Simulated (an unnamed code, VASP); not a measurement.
AlN in VASP and in the unnamed code

Contents of INCAR:

```
ALGO     = Normal         # electronic algorithm
EDIFF    = 1E-6           # SCF threshold, eV
ENCUT    = 600            # plane-wave cutoff, eV
GGA_COMPAT= F            
ISIF     = 2              # what is computed and relaxed
ISMEAR   = 0              # smearing method
LASPH    = T              # aspherical terms in the spheres
LCHARG   = T              # write CHGCAR
LELF     = T              # ELF
LREAL    = F              # projectors in reciprocal space
LVHAR    = T            
LWAVE    = F              # write WAVECAR
NBANDS   = 16             # bands
NELM     = 120            # most SCF steps
PREC     = Accurate       # precision mode
SIGMA    = 0.02           # smearing width, eV
```

File KPOINTS:

```
k-points
0
Gamma
  9 9 6
```

Contents of POSCAR:

```
AlN
1.0
    3.0887664416      0.0000000000      0.0000000000
   -1.5443832208      2.6749502048      0.0000000000
    0.0000000000      0.0000000000      4.9433279103
Al N
2 2
Direct
    0.6666666667      0.3333333333      0.4990085923
    0.3333333333      0.6666666667      0.9990085923
    0.6666666667      0.3333333333      0.8809914077
    0.3333333333      0.6666666667      0.3809914077
```

Input for the unnamed code:

```yaml
crystal:
  lattice:
    - [3.0887664416, 0.0, 0.0]
    - [-1.5443832208, 2.6749502048, 0.0]
    - [0.0, 0.0, 4.9433279103]
  atoms:
    - { symbol: Al, position: [0.6666666667, 0.3333333333, 0.4990085923] }
    - { symbol: Al, position: [0.3333333333, 0.6666666667, 0.9990085923] }
    - { symbol: "N", position: [0.6666666667, 0.3333333333, 0.8809914077] }
    - { symbol: "N", position: [0.3333333333, 0.6666666667, 0.3809914077] }
basis:
  ecutwfc: 420
kpoints:
  mp_grid: { grid: [9, 9, 6] }
  band_path:
    path:
      - [[0.0, 0.0, 0.0], [0.5, 0.0, 0.0], [0.33333333, 0.33333333, 0.0], [0.0, 0.0, 0.0], [0.0, 0.0, 0.5], [0.5, 0.0, 0.5], [0.33333333, 0.33333333, 0.5], [0.0, 0.0, 0.5]]
      - [[0.5, 0.0, 0.5], [0.5, 0.0, 0.0]]
      - [[0.33333333, 0.33333333, 0.5], [0.33333333, 0.33333333, 0.0]]
    npoints: 10
hamiltonian:
  xc: lda
scf:
  occupations: { method: gaussian, width: 0.02 }
  n_extra_bands: 8
output:
  forces: true
  stress: true
  eigenvalues: true
```

Alike in both runs: task single point; functional LDA; k mesh 9 × 9 × 6; occupations gaussian, width 0.02 eV; no spin polarisation.

|  | VASP | unnamed code |
| --- | --- | --- |
| version | VASP 6.6.1 | unnamed code |
| potentials or method | VASP PAW LDA potentials, release 64 (Al, N) | scalar-relativistic, plane waves, PAW |
| plane-wave cutoff (eV) | 600 | 420 |
| valence electrons in the cell | 16 | 16 |

The unnamed code gave:

```
gap on the k mesh at the Fermi level (eV) : 4.42
least direct gap on the mesh (eV)         : 4.42
pressure (GPa)                            : 0.0
```

Q: Estimate VASP's values.

A: gap on the k mesh at the Fermi level (eV): 4.42; least direct gap on the mesh (eV): 4.42; pressure (GPa): 0.5.

LDA's correlation is that of Perdew and Zunger in VASP and of Perdew and Wang (1992) in the unnamed code.

Run times:

|  | VASP | unnamed code |
| --- | --- | --- |
| wall time | not given | 1.4 s |
| run on | 1 core | 2 threads |
| processor | Intel Xeon 8481C | Intel Xeon 6975P-C (Granite Rapids) |
| launch command | `mpirun -np 1 vasp_std > vasp.out` | `dft run input.yaml --threads 2 --pin off --max-ram 6144MiB --backend cpu --events-out ev --progress --plain --runs-dir out` |

Each run was timed once on a shared host, so it is rough. A time includes anything else that the run computed. The unnamed code was a development build.
